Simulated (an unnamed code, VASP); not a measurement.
**Two plane-wave programs on ZnS**

```xyz
2
Lattice="0.0000 2.3258 2.3258 2.3258 0.0000 2.3258 2.3258 2.3258 0.0000" Properties=species:S:1:pos:R:3 pbc="T T T"
Zn    0.0000    0.0000    0.0000
S     2.3258    2.3258    2.3258
```

Alike in both runs: task relaxation of cell and atoms; functional LDA; k mesh 16 × 16 × 16; occupations fermi-dirac, width 0.08 eV; no spin polarisation.

|  | VASP | unnamed code |
| --- | --- | --- |
| version | VASP 6.6.1 | unnamed code |
| potentials or method | VASP PAW LDA potentials, release 64 (Zn, S) | PAW with the unnamed code's default frozen-core files, scalar-relativistic |
| plane-wave cutoff (eV) | 500 | 420 |
| valence electrons in the cell | 18 | 18 |

VASP gave:

| Quantity | Value |
| --- | --- |
| relaxed volume (Å³/atom) | 15.35 |
| relaxed cell length with the largest relative difference (Å) | 3.515 |

Q: Which values does the unnamed code return?

A: Relaxed volume (Å³/atom): 15.31; relaxed cell length with the largest relative difference (Å): 3.512.

LDA's correlation is that of Perdew and Zunger in VASP and of Perdew and Wang (1992) in the unnamed code.

Noted on VASP's run: the volume moved by over 15 %.

Run times:

- unnamed code: 23 s of wall time on 1 thread of an Intel Xeon Platinum 8259CL (Skylake/Cascade Lake), started by `dft run input.yaml --threads 1 --pin off --max-ram 2048MiB --backend cpu --events-out ev --progress --plain --runs-dir out`.

Each time is that of a single run on a host shared with other jobs, which can slow it. The unnamed code's time covers its whole relaxation, of 8 steps. The unnamed code was a development build.
